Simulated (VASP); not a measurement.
# Cl2 in VASP: settings compared

The runs below take Cl2 through relaxation of the atoms, single point, with PBE+D3(BJ), r2SCAN.

Everything below comes from runs of VASP 6.6.1. Logs are shortened: lines on timing, memory, paths and dates and some standing lists are left out, and cuts for length are marked.

### Step 1. The cell of the first run

The cell holds a molecule in a box, 2 atoms: a = 12.244 Å, b = 12.744 Å, c = 13.244 Å, α = 90.00°, β = 90.00°, γ = 90.00°.

### Step 2. Relaxation of the atoms, PBE+D3(BJ)

INCAR

```
  PREC = Accurate
  ENCUT = 450
  EDIFF = 1E-7
  ISMEAR = 0
  SIGMA = 0.005
  LREAL = F
  LASPH = T
  NELM = 120
  ALGO = Normal
  ISIF = 2
  LWAVE = F
  LCHARG = F
  GGA = PE
  IVDW = 12
  IBRION = 2
  NSW = 100
  EDIFFG = -0.03
  GGA_COMPAT = F
  NELMIN = 4
  NELMDL = -8
```

KPOINTS

```
Automatic mesh
0
Gamma
  1 1 1
```

POSCAR

```
Cl
1.0
   12.2435518912      0.0000000000      0.0000000000
    0.0000000000     12.7435518912      0.0000000000
    0.0000000000      0.0000000000     13.2435518912
Cl
2
Direct
    0.5113918900      0.4656767600      0.5680435300
    0.4984213000      0.5475088500      0.4319597700
```

Potentials or basis: VASP PAW PBE potentials, release 64 (Cl).

Started as:

```console
$ cat potpaw_PBE.64/Cl/POTCAR > POTCAR
$ mpirun -np 1 vasp_gam > vasp.out
```

OUTCAR:

```text
PREC = Accurate
   ENCUT = 450
   EDIFF = 1E-7
   ISMEAR = 0
   LREAL = F
   LASPH = T
   NELM = 120
   ISIF = 2
   GGA = PE
   IVDW = 12
   IBRION = 2
   NSW = 100
   EDIFFG = -0.03
   NELMIN = 4
   NELMDL = -8
 IVDW          = 12

 ion  position               nearest neighbor table
   1  0.511  0.466  0.568-   2 2.09
   2  0.498  0.548  0.432-   1 2.09

  LATTYP: Found a simple orthorhombic cell.
 ALAT       =    12.2435518912
 B/A-ratio  =     1.0408378226
 C/A-ratio  =     1.0816756452

  Lattice vectors:

 A1 = (  12.2435518912,   0.0000000000,   0.0000000000)
 A2 = (   0.0000000000,  12.7435518912,   0.0000000000)
 A3 = (   0.0000000000,   0.0000000000,  13.2435518912)

Analysis of symmetry for initial positions (statically):
=====================================================================
 Subroutine PRICEL returns:
 Original cell was already a primitive cell.

 Routine SETGRP: Setting up the symmetry group for a
 simple orthorhombic supercell.

 Subroutine GETGRP returns: Found  2 space group operations
 (whereof  1 operations were pure point group operations)
 out of a pool of  8 trial point group operations.

The static configuration has the point symmetry C_1 .
 The point group associated with its full space group is S_2 .

Analysis of symmetry for dynamics (positions and initial velocities):
=====================================================================
 Subroutine PRICEL returns:
 Original cell was already a primitive cell.

 Routine SETGRP: Setting up the symmetry group for a
 simple orthorhombic supercell.

 Subroutine GETGRP returns: Found  2 space group operations
 (whereof  1 operations were pure point group operations)
 out of a pool of  8 trial point group operations.

The dynamic configuration has the point symmetry C_1 .
 The point group associated with its full space group is S_2 .

 Subroutine INISYM returns: Found  2 space group operations
 (whereof  1 operations are pure point group operations),
 and found     1 'primitive' translations

----------------------------------------------------------------------------------------

                                     Primitive cell

  volume of cell :    2066.3429

  direct lattice vectors                    reciprocal lattice vectors
    12.243551891  0.000000000  0.000000000     0.081675645  0.000000000  0.000000000
     0.000000000 12.743551891  0.000000000     0.000000000  0.078471058  0.000000000
[... 37 lines left out ...]

 Found      1 irreducible k-points:

 Following reciprocal coordinates:
            Coordinates               Weight
  0.000000  0.000000  0.000000      1.000000
   k-points           NKPTS =      1   k-points in BZ     NKDIM =      1   number of bands    NBANDS=     11
   number of dos      NEDOS =    301   number of ions     NIONS =      2
   total plane-waves  NPLWV = 777600
   dimension x,y,z NGX =    90 NGY =   90 NGZ =   96
   dimension x,y,z NGXF=   180 NGYF=  180 NGZF=  192
   ions per type =               2
   NGX,Y,Z   is equivalent  to a cutoff of  12.22, 11.74, 12.05 a.u.
   NGXF,Y,Z  is equivalent  to a cutoff of  24.44, 23.48, 24.10 a.u.
 SYSTEM =  unknown system
   PREC   = accura    normal or accurate (medium, high low for compatibility)
   ISTART =      0    job   : 0-new  1-cont  2-samecut
   ICHARG =      2    charge: 1-file 2-atom 10-const
   ISPIN  =      1    spin polarized calculation?
   LNONCOLLINEAR =      F non collinear calculations
   LSORBIT =      F    spin-orbit coupling
   LASPH  =      T    aspherical Exc in radial PAW
   ENCUT  =  450.0 eV  33.07 Ry    5.75 a.u.  21.18 22.04 22.91*2*pi/ulx,y,z
   NELM   =    120;   NELMIN=  4; NELMDL= -8     # of ELM steps
   EDIFF  = 0.1E-06   stopping-criterion for ELM
   LREAL  =      F    real-space projection
   EDIFFG = -.3E-01   stopping-criterion for IOM
   NSW    =    100    number of steps for IOM
   IBRION =      2    ionic relax: 0-MD 1-quasi-New 2-CG
   NFREE  =      1    steps in history (QN), initial steepest desc. (CG)
   ISIF   =      2    stress and relaxation
   ISYM   =      2    0-nonsym 1-usesym 2-fastsym
   POTIM  = 0.5000    time-step for ionic-motion
   TEBEG  =    0.0;   TEEND  =   0.0 temperature during run
   PSTRESS=    0.0 pullay stress
   NELECT =      14.0000    total number of electrons
   NUPDOWN=      -1.0000    fix difference up-down
   EMIN   =  10.00;   EMAX   =-10.00  energy-range for DOS
   EFERMI =   0.00;   METHOD = LEGACY
   ISMEAR =     0;   SIGMA  =   0.01  broadening in eV -4-tet -1-fermi 0-gaus
   EFERMI_NEDOS =   21; number of points for ismear=-14 and -15
   IALGO  =     38    algorithm
   IMIX   =      4    mixing-type and parameters
     AMIX     =   0.40;   BMIX     =  1.00
     AMIX_MAG =   1.60;   BMIX_MAG =  1.00
  volume/ion in A,a.u.               =    1033.17      6972.19
  Fermi-wavevector in a.u.,A,eV,Ry     =   0.309778  0.585395  1.305645  0.095962
  Thomas-Fermi vector in A             =   1.186804
   LORBIT       =      0    0 simple, 1 ext, 2 COOP (PROOUT), +10 PAW based schemes
   GGA     = PE    functional components
   LHFCALC =     F    Hartree Fock is set to
   AEXX    =    0.0000 exact exchange contribution
   IVDW    =    12    specifies the selected vdW correction
   LEPSILON=     F    determine dielectric tensor
   LRPA    =     F    only Hartree local field effects (RPA)
 conjugate gradient relaxation of ions
 non-spin polarized calculation
 Gauss-broadening in eV      SIGMA  =   0.01
  energy-cutoff  :      450.00
  volume of cell :     2066.34
 maximum number of plane-waves:     22372
 NGX is ok and might be reduce to    90

--------------------------------------- Ionic step        1  -------------------------------------------

 number of electron      14.0000004 magnetization

 Free energy of the ion-electron system (eV)
  ---------------------------------------------------
  ext. energy  EPLUGINS =         0.00000000
  ---------------------------------------------------
  free energy    TOTEN  =        -3.52521674 eV

  energy without entropy =       -3.52521674  energy(sigma->0) =       -3.52521674

------------------------ aborting loop because EDIFF is reached ----------------------------------------

 Edisp (eV)   -0.02825

 E8    (eV) :    -0.0110
[... 71 lines left out ...]
--------------------------------------- Ionic step        3  -------------------------------------------

 number of electron      13.9999998 magnetization

 Free energy of the ion-electron system (eV)
  ---------------------------------------------------
  ext. energy  EPLUGINS =         0.00000000
  ---------------------------------------------------
  free energy    TOTEN  =        -3.59782216 eV

  energy without entropy =       -3.59782216  energy(sigma->0) =       -3.59782216

 E-fermi :  -7.0435     XC(G=0):  -0.4876

 val. band max:       -7.1228921278   @ k =   0.0000   0.0000   0.0000
 cond. band min:      -4.0664197982   @ k =   0.0000   0.0000   0.0000
 fundamental gap:      3.0564723296
 Fermi energy:        -7.0435432103

 k-point     1 :       0.0000    0.0000    0.0000
  band No.  band energies     occupation
      1     -23.3603      2.00000
      2     -19.1155      2.00000
      3     -11.7932      2.00000
      4      -9.7841      2.00000
      5      -9.7839      2.00000
      6      -7.1231      2.00000
      7      -7.1229      2.00000
      8      -4.0664      0.00000
      9      -0.3316      0.00000
     10       0.5361      0.00000
     11       0.6144      0.00000
[... 31 lines left out ...]
  FREE ENERGIE OF THE ION-ELECTRON SYSTEM (eV)
  ---------------------------------------------------
  free  energy   TOTEN  =        -3.6262047382 eV

  energy  without entropy=       -3.6262047382  energy(sigma->0) =       -3.62620474

 reached required accuracy - stopping structural energy minimisation
```

OSZICAR:

```text
N       E                     dE             d eps       ncg     rms          rms(c)
DAV:   1     0.127908224302E+03    0.12791E+03   -0.27449E+03    30   0.605E+02
DAV:   2     0.554003381130E+02   -0.72508E+02   -0.69282E+02    28   0.907E+01
DAV:   3     0.114804142222E+01   -0.54252E+02   -0.54107E+02    36   0.871E+01
[... 51 lines left out ...]
DAV:   5    -0.359779085865E+01    0.30605E-04   -0.75039E-04    25   0.164E-01    0.101E-01
DAV:   6    -0.359778506501E+01    0.57936E-05   -0.75510E-05    25   0.638E-02    0.213E-02
DAV:   7    -0.359779394744E+01   -0.88824E-05   -0.54475E-06    33   0.181E-02    0.155E-02
DAV:   8    -0.359782223341E+01   -0.28286E-04   -0.33847E-06    25   0.969E-03    0.863E-03
DAV:   9    -0.359782215631E+01    0.77094E-07   -0.14136E-07    25   0.236E-03
   3 F= -.36262047E+01 E0= -.36262047E+01  d E =-.727395E-01
```

CONTCAR:

```text
Cl
   1.00000000000000
    12.2435518911999992    0.0000000000000000    0.0000000000000000
     0.0000000000000000   12.7435518911999992    0.0000000000000000
     0.0000000000000000    0.0000000000000000   13.2435518911999992
  Cl
     2
Direct
     0.5110982887682440    0.4675250159609580    0.5649680460340154
     0.4987149012317515    0.5456605940390427    0.4350352539659805

  0.00000000E+00  0.00000000E+00  0.00000000E+00
  0.00000000E+00  0.00000000E+00  0.00000000E+00
```

Run time: 5.8 min. Hardware: 1 thread of Intel Xeon 8481C, shared host; peak memory 1.4 GiB.

Results:

* Free energy: -3.6262 eV
* Energy gained by relaxing: 36.4 meV/atom
* Ionic steps: 3
* Largest force after relaxing: 0.005 eV/Å
* Gap between the frontier levels: 3.06 eV
* Dispersion energy per atom: -0.014 eV

Forces in eV/Å, atoms in the order of the input:
```
Cl  -0.001  0.002 -0.005
Cl   0.001 -0.002  0.005
```

Step by step:
| step | energy change (eV) | largest force (eV/Å) | pressure (GPa) |
| --- | --- | --- | --- |
| 1 | 0.0000 | 1.4270 | -0.08 |
| 2 | -0.0542 | 0.8967 | 0.04 |
| 3 | -0.0727 | 0.0053 | 0.00 |

Final structure:
```yaml
crystal:
  lattice:
    - [12.24355, 0.00000, 0.00000]
    - [0.00000, 12.74355, 0.00000]
    - [0.00000, 0.00000, 13.24355]
  atoms:
    - { symbol: Cl, position: [0.51110, 0.46753, 0.56497] }
    - { symbol: Cl, position: [0.49871, 0.54566, 0.43504] }
```

Levels at points of the mesh, in eV from the valence-band top:
| k point | band 5 | band 6 | band 7 | band 8 | band 9 | band 10 |
| --- | --- | --- | --- | --- | --- | --- |
| (0.00, 0.00, 0.00) | -2.66 | 0.00 | 0.00 | 3.06 | 6.79 | 7.66 |

### Step 3. Single point, r2SCAN

POSCAR

```
Cl
1.0
   12.2435518912      0.0000000000      0.0000000000
    0.0000000000     12.7435518912      0.0000000000
    0.0000000000      0.0000000000     13.2435518912
Cl
2
Direct
    0.5111336200      0.4673064400      0.5653321900
    0.4986795700      0.5458791700      0.4346711100
```

INCAR.step1

```
SYSTEM = Cl
  PREC = Accurate
  ENCUT = 440
  ISMEAR = 0
  SIGMA = 0.005
  LREAL = .False.
  LASPH = .True.
  NELM = 120
  NBANDS = 14
  GGA = PE
  ALGO = Normal
  EDIFF = 1E-5
  LWAVE = .True.
  LCHARG = .False.
  GGA_COMPAT = .False.
  NELMDL = -8
```

INCAR.step2

```
SYSTEM = Cl
  PREC = Accurate
  ENCUT = 440
  EDIFF = 1E-6
  ISMEAR = 0
  SIGMA = 0.005
  LREAL = .False.
  LASPH = .True.
  NELM = 120
  ALGO = Normal
  ISIF = 2
  LWAVE = .False.
  LCHARG = .False.
  METAGGA = R2SCAN
  LMIXTAU = .True.
  NBANDS = 14
  ISTART = 1
  GGA_COMPAT = .False.
```

KPOINTS

```
Automatic mesh
0
Gamma
  1 1 1
  0 0 0
```

Potentials or basis: VASP PAW PBE potentials, release 64 (Cl).

Started as:

```console
$ cat potpaw_PBE.64/Cl/POTCAR > POTCAR
$ cp INCAR.step1 INCAR
$ mpirun -np 1 vasp_gam > vasp.out
$ cp INCAR.step2 INCAR
$ mpirun -np 1 vasp_gam > vasp.out
```

Run time: 6 min. Hardware: 1 thread of Intel Xeon 8481C, shared host; peak memory 1.4 GiB.

The run converged. Its results:

```
Free energy                     : -12.0832 eV
Largest force                   : 0.474 eV/Å
Gap between the frontier levels : 3.39 eV
```

Forces on the atoms (eV/Å):
```
Cl  -0.036  0.236 -0.409
Cl   0.036 -0.236  0.409
```

Levels at points of the mesh, in eV from the valence-band top:
| k point | band 4 | band 5 | band 6 | band 7 | band 8 | band 9 | band 10 | band 11 |
| --- | --- | --- | --- | --- | --- | --- | --- | --- |
| (0.00, 0.00, 0.00) | -2.71 | -2.71 | 0.00 | 0.00 | 3.39 | 7.52 | 8.33 | 8.42 |

Caveat: the PAW data sets were made with another functional, which shifts forces and pressure a little.
